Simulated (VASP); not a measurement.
# TiRh in VASP: single point with PBE

Aim: the single point of TiRh with PBE.

Program: VASP 6.6.1. These are calculated values, not measurements. Logs are shortened: lines on timing, memory, paths and dates and some standing lists are left out, and cuts for length are marked.

## (1) The cell of the first run

The cell holds a slab with vacuum, 8 atoms: a = 2.988 Å, b = 2.988 Å, c = 26.725 Å, α = 90.00°, β = 90.00°, γ = 90.00°.

## (2) Single point, PBE

The input, INCAR:

```
SYSTEM = TiRh
ALGO     = Normal         ! electronic algorithm
DIPOL    = 0.5 0.5 0.500
EDIFF    = 1E-6           ! SCF threshold, eV
ENCUT    = 400            ! plane-wave cutoff, eV
GGA      = PE             ! functional
GGA_COMPAT= .False.      
IDIPOL   = 3            
ISIF     = 2              ! what is computed and relaxed
ISMEAR   = -1             ! smearing method
LASPH    = .True.         ! aspherical terms in the spheres
LCHARG   = .True.         ! write CHGCAR
LDIPOL   = .True.       
LELF     = .True.         ! ELF
LREAL    = .False.        ! projectors in reciprocal space
LVACPOTAV= .True.       
LVHAR    = .True.       
LWAVE    = .False.        ! write WAVECAR
NBANDS   = 64             ! bands
NELM     = 120            ! most SCF steps
NELMDL   = -8           
PREC     = Accurate       ! precision mode
SIGMA    = 0.05           ! smearing width, eV
```

The input, KPOINTS:

```
k-points
0
Gamma
  9 9 1
  0 0 0
```

The input, POSCAR:

```
TiRh
1.0
    2.9880000000      0.0000000000      0.0000000000
    0.0000000000      2.9880000000      0.0000000000
    0.0000000000      0.0000000000     26.7250000000
Ti Rh
4 4
Direct
    0.5000000000      0.5000000000      0.2806361085
    0.5000000000      0.5000000000      0.4059869036
    0.5000000000      0.5000000000      0.5313376988
    0.5000000000      0.5000000000      0.6566884939
    0.0000000000      0.0000000000      0.3433115061
    0.0000000000      0.0000000000      0.4686623012
    0.0000000000      0.0000000000      0.5940130964
    0.0000000000      0.0000000000      0.7193638915
```

Potentials or basis: VASP PAW PBE potentials, release 64 (Ti_sv, Rh_pv).

Launch:

```console
cat potpaw_PBE.64/Ti_sv/POTCAR potpaw_PBE.64/Rh_pv/POTCAR > POTCAR
mpirun -np 1 vasp_std > vasp.out
```

OUTCAR:

```text
SYSTEM = TiRh
   EDIFF = 1E-6
   ENCUT = 400
   GGA = PE
   ISIF = 2
   ISMEAR = -1
   LASPH = .True.
   LREAL = .False.
   NELM = 120
   NELMDL = -8
   PREC = Accurate

 ion  position               nearest neighbor table
   1  0.500  0.500  0.281-   5 2.70   5 2.70   5 2.70   5 2.70
   2  0.500  0.500  0.406-   5 2.70   5 2.70   5 2.70   5 2.70   6 2.70   6 2.70   6 2.70   6 2.70

   3  0.500  0.500  0.531-   7 2.70   7 2.70   7 2.70   7 2.70   6 2.70   6 2.70   6 2.70   6 2.70

   4  0.500  0.500  0.657-   7 2.70   7 2.70   7 2.70   7 2.70   8 2.70   8 2.70   8 2.70   8 2.70

   5  0.000  0.000  0.343-   2 2.70   2 2.70   2 2.70   2 2.70   1 2.70   1 2.70   1 2.70   1 2.70
                             6 3.35
   6  0.000  0.000  0.469-   2 2.70   2 2.70   2 2.70   2 2.70   3 2.70   3 2.70   3 2.70   3 2.70
                             5 3.35   7 3.35
   7  0.000  0.000  0.594-   4 2.70   4 2.70   4 2.70   4 2.70   3 2.70   3 2.70   3 2.70   3 2.70
                             8 3.35   6 3.35
   8  0.000  0.000  0.719-   4 2.70   4 2.70   4 2.70   4 2.70   7 3.35

  LATTYP: Found a simple tetragonal cell.
 ALAT       =     2.9880000000
 C/A-ratio  =     8.9441097724

  Lattice vectors:

 A1 = (   2.9880000000,   0.0000000000,   0.0000000000)
 A2 = (   0.0000000000,   2.9880000000,   0.0000000000)
 A3 = (   0.0000000000,   0.0000000000,  26.7250000000)

Analysis of symmetry for initial positions (statically):
=====================================================================
 Subroutine PRICEL returns:
 Original cell was already a primitive cell.

 Routine SETGRP: Setting up the symmetry group for a
 simple tetragonal supercell.

 Subroutine GETGRP returns: Found  8 space group operations
 (whereof  8 operations were pure point group operations)
 out of a pool of 16 trial point group operations.

The static configuration has the point symmetry C_4v.

Analysis of symmetry for dynamics (positions and initial velocities):
=====================================================================
 Subroutine PRICEL returns:
 Original cell was already a primitive cell.

 Routine SETGRP: Setting up the symmetry group for a
 simple tetragonal supercell.

 Subroutine GETGRP returns: Found  8 space group operations
 (whereof  8 operations were pure point group operations)
 out of a pool of 16 trial point group operations.

The dynamic configuration has the point symmetry C_4v.

 Subroutine INISYM returns: Found  8 space group operations
 (whereof  8 operations are pure point group operations),
 and found     1 'primitive' translations

----------------------------------------------------------------------------------------

                                     Primitive cell

  volume of cell :     238.6046

  direct lattice vectors                    reciprocal lattice vectors
     2.988000000  0.000000000  0.000000000     0.334672021  0.000000000  0.000000000
     0.000000000  2.988000000  0.000000000     0.000000000  0.334672021  0.000000000
     0.000000000  0.000000000 26.725000000     0.000000000  0.000000000  0.037418148

  length of vectors
     2.988000000  2.988000000 26.725000000     0.334672021  0.334672021  0.037418148

  position of ions in fractional coordinates (direct lattice)
     0.500000000  0.500000000  0.280636108
     0.500000000  0.500000000  0.405986904
     0.500000000  0.500000000  0.531337699
     0.500000000  0.500000000  0.656688494
     0.000000000  0.000000000  0.343311506
     0.000000000  0.000000000  0.468662301
     0.000000000  0.000000000  0.594013096
     0.000000000  0.000000000  0.719363892

  ion indices of the primitive-cell ions
   primitive index   ion index
                 1           1
                 2           2
                 3           3
                 4           4
                 5           5
                 6           6
                 7           7
                 8           8

----------------------------------------------------------------------------------------

 KPOINTS: k-points

Automatic generation of k-mesh.
 Grid dimensions read from file:
 generate k-points for:    9    9    1

 Generating k-lattice:

  Cartesian coordinates                     Fractional coordinates (reciprocal lattice)
     0.037185780  0.000000000  0.000000000     0.111111111  0.000000000  0.000000000
     0.000000000  0.037185780  0.000000000     0.000000000  0.111111111  0.000000000
     0.000000000  0.000000000  0.037418148     0.000000000  0.000000000  1.000000000

  Length of vectors
     0.037185780  0.037185780  0.037418148

  Shift w.r.t. Gamma in fractional coordinates (k-lattice)
     0.000000000  0.000000000  0.000000000

 Subroutine IBZKPT returns following result:
 ===========================================

 Found     15 irreducible k-points:

 Following reciprocal coordinates:
            Coordinates               Weight
  0.000000  0.000000  0.000000      1.000000
  0.111111  0.000000  0.000000      4.000000
  0.222222  0.000000  0.000000      4.000000
  0.333333  0.000000  0.000000      4.000000
  0.444444  0.000000  0.000000      4.000000
  0.111111  0.111111  0.000000      4.000000
  0.222222  0.111111  0.000000      8.000000
  0.333333  0.111111  0.000000      8.000000
  0.444444  0.111111  0.000000      8.000000
  0.222222  0.222222  0.000000      4.000000
  0.333333  0.222222  0.000000      8.000000
  0.444444  0.222222  0.000000      8.000000
  0.333333  0.333333  0.000000      4.000000
  0.444444  0.333333  0.000000      8.000000
  0.444444  0.444444  0.000000      4.000000
   k-points           NKPTS =     15   k-points in BZ     NKDIM =     15   number of bands    NBANDS=     64
   number of dos      NEDOS =    301   number of ions     NIONS =      8
   total plane-waves  NPLWV =  72000
   dimension x,y,z NGX =    20 NGY =   20 NGZ =  180
   dimension x,y,z NGXF=    40 NGYF=   40 NGZF=  360
   ions per type =               4   4
   NGX,Y,Z   is equivalent  to a cutoff of  11.13, 11.13, 11.20 a.u.
   NGXF,Y,Z  is equivalent  to a cutoff of  22.26, 22.26, 22.39 a.u.
 SYSTEM =  TiRh
   PREC   = accura    normal or accurate (medium, high low for compatibility)
   ISTART =      0    job   : 0-new  1-cont  2-samecut
   ICHARG =      2    charge: 1-file 2-atom 10-const
   ISPIN  =      1    spin polarized calculation?
   LNONCOLLINEAR =      F non collinear calculations
   LSORBIT =      F    spin-orbit coupling
   LASPH  =      T    aspherical Exc in radial PAW
   ENCUT  =  400.0 eV  29.40 Ry    5.42 a.u.   4.87  4.87 43.58*2*pi/ulx,y,z
   NELM   =    120;   NELMIN=  2; NELMDL= -8     # of ELM steps
   EDIFF  = 0.1E-05   stopping-criterion for ELM
   LREAL  =      F    real-space projection
   EDIFFG = 0.1E-04   stopping-criterion for IOM
   NSW    =      0    number of steps for IOM
   IBRION =     -1    ionic relax: 0-MD 1-quasi-New 2-CG
   NFREE  =      0    steps in history (QN), initial steepest desc. (CG)
   ISIF   =      2    stress and relaxation
   ISYM   =      2    0-nonsym 1-usesym 2-fastsym
   POTIM  = 0.5000    time-step for ionic-motion
   TEBEG  =    0.0;   TEEND  =   0.0 temperature during run
   PSTRESS=    0.0 pullay stress
   NELECT =     108.0000    total number of electrons
   NUPDOWN=      -1.0000    fix difference up-down
   EMIN   =  10.00;   EMAX   =-10.00  energy-range for DOS
   EFERMI =   0.00;   METHOD = LEGACY
   ISMEAR =    -1;   SIGMA  =   0.05  broadening in eV -4-tet -1-fermi 0-gaus
   EFERMI_NEDOS =   21; number of points for ismear=-14 and -15
   IALGO  =     38    algorithm
   IMIX   =      4    mixing-type and parameters
     AMIX     =   0.40;   BMIX     =  1.00
     AMIX_MAG =   1.60;   BMIX_MAG =  1.00
  volume/ion in A,a.u.               =      29.83       201.27
  Fermi-wavevector in a.u.,A,eV,Ry     =   1.256965  2.375319 21.496668  1.579961
  Thomas-Fermi vector in A             =   2.390647
   LORBIT       =      0    0 simple, 1 ext, 2 COOP (PROOUT), +10 PAW based schemes
   GGA     = PE    functional components
   LHFCALC =     F    Hartree Fock is set to
   AEXX    =    0.0000 exact exchange contribution
   IVDW    =     0    specifies the selected vdW correction
   LEPSILON=     F    determine dielectric tensor
   LRPA    =     F    only Hartree local field effects (RPA)
 non-spin polarized calculation
  energy-cutoff  :      400.00
  volume of cell :      238.60
 maximum number of plane-waves:      4371
 NGX is ok and might be reduce to    20
   NGX =  9   NGY =  9   NGZ = 87

 dipolmoment           0.000000      0.000000     -0.002341 electrons x Angstroem

 number of electron     107.9999925 magnetization

 dipolmoment           0.000000      0.000000      0.011833 electrons x Angstroem

 Free energy of the ion-electron system (eV)
  ---------------------------------------------------
  ext. energy  EPLUGINS =         0.00000000
  ---------------------------------------------------
  free energy    TOTEN  =       -63.46016246 eV

  energy without entropy =      -63.36001550  energy(sigma->0) =      -63.41008898

 E-fermi :   3.2210     XC(G=0):  -7.3109

 val. band max:        3.2040342561   @ k =   0.3333   0.1111   0.0000
 cond. band min:       3.2213300828   @ k =   0.1111   0.0000   0.0000
 fundamental gap:      0.0172958268
 Fermi energy:         3.2210309033

 k-point     1 :       0.0000    0.0000    0.0000
  band No.  band energies     occupation
      1     -54.2808      2.00000
      2     -54.2736      2.00000
      3     -54.2711      2.00000
      4     -54.1592      2.00000
      5     -43.6440      2.00000
      6     -43.5792      2.00000
[... 56 lines left out ...]
     63       4.3920      0.00000
     64       4.6102      0.00000

 k-point     2 :       0.1111    0.0000    0.0000
  band No.  band energies     occupation
      1     -54.2773      2.00000
      2     -54.2700      2.00000
      3     -54.2675      2.00000
      4     -54.1557      2.00000
      5     -43.6431      2.00000
      6     -43.5782      2.00000
[... 860 lines left out ...]
     63       4.8724      0.00000
     64       4.9545      0.00000

 k-point    15 :       0.4444    0.4444    0.0000
  band No.  band energies     occupation
      1     -54.2231      2.00000
      2     -54.2158      2.00000
      3     -54.2126      2.00000
      4     -54.1028      2.00000
      5     -43.6428      2.00000
      6     -43.6426      2.00000
[... 56 lines left out ...]
     63       5.2749      0.00000
     64       5.3436      0.00000

------------------------ aborting loop because EDIFF is reached ----------------------------------------

  FORCE on cell =-STRESS in cart. coord.  units (eV):
  Direction    XX          YY          ZZ          XY          YZ          ZX
  --------------------------------------------------------------------------------------
  -------------------------------------------------------------------------------------
  Total       -5.3301737     -5.3301737     -3.0997391      0.0000000      0.0000000      0.0000000
  in kB      -35.7909348    -35.7909348    -20.8140607      0.0000000      0.0000000      0.0000000
  external PRESSURE =     -30.7986434 kB  Pullay stress =       0.0000000 kB

 VOLUME and BASIS-vectors are now :
 -----------------------------------------------------------------------------
  energy-cutoff  :      400.00
  volume of cell :      238.60
      direct lattice vectors                 reciprocal lattice vectors
     2.988000000  0.000000000  0.000000000     0.334672021  0.000000000  0.000000000
     0.000000000  2.988000000  0.000000000     0.000000000  0.334672021  0.000000000
     0.000000000  0.000000000 26.725000000     0.000000000  0.000000000  0.037418148

 POSITION                                       TOTAL-FORCE (eV/Angst)
 -----------------------------------------------------------------------------------
      1.49400      1.49400      7.50000        -0.000000      0.000000      0.274379
      1.49400      1.49400     10.85000         0.000000      0.000000     -0.024342
      1.49400      1.49400     14.20000        -0.000000     -0.000000      0.077312
      1.49400      1.49400     17.55000        -0.000000      0.000000      1.632316
      0.00000      0.00000      9.17500        -0.000000      0.000000     -0.196294
      0.00000      0.00000     12.52500        -0.000000      0.000000     -0.194366
      0.00000      0.00000     15.87500        -0.000000      0.000000     -0.192707
      0.00000      0.00000     19.22500         0.000000      0.000000     -1.376298
 -----------------------------------------------------------------------------------
    total drift:                               -0.000000      0.000000     -0.000612

  FREE ENERGIE OF THE ION-ELECTRON SYSTEM (eV)
  ---------------------------------------------------
  free  energy   TOTEN  =       -63.4601624580 eV

  energy  without entropy=      -63.3600154966  energy(sigma->0) =      -63.41008898

 vacuum level on the upper side and lower side of the slab         7.791         7.550
```

It took 15 min on 1 thread of Intel Xeon 8259CL, shared host; peak memory 0.32 GiB.

Results:

* Free energy: -63.4602 eV
* Largest force: 1.632 eV/Å
* Band gap on the k mesh: zero (bands 54 and 55 overlap by 0.66 eV)

Forces in eV/Å, atoms in the order of the input:
```
Ti   0.000  0.000  0.274
Ti   0.000  0.000 -0.024
Ti   0.000  0.000  0.077
Ti   0.000  0.000  1.632
Rh   0.000  0.000 -0.196
Rh   0.000  0.000 -0.194
Rh   0.000  0.000 -0.193
Rh   0.000  0.000 -1.376
```

Levels at points of the mesh, in eV from the Fermi level:
```csv
k point,band 51,band 52,band 53,band 54,band 55,band 56,band 57,band 58
"(0.00, 0.00, 0.00)",-1.21,-1.09,-0.66,-0.64,-0.46,-0.14,-0.12,0.20
```
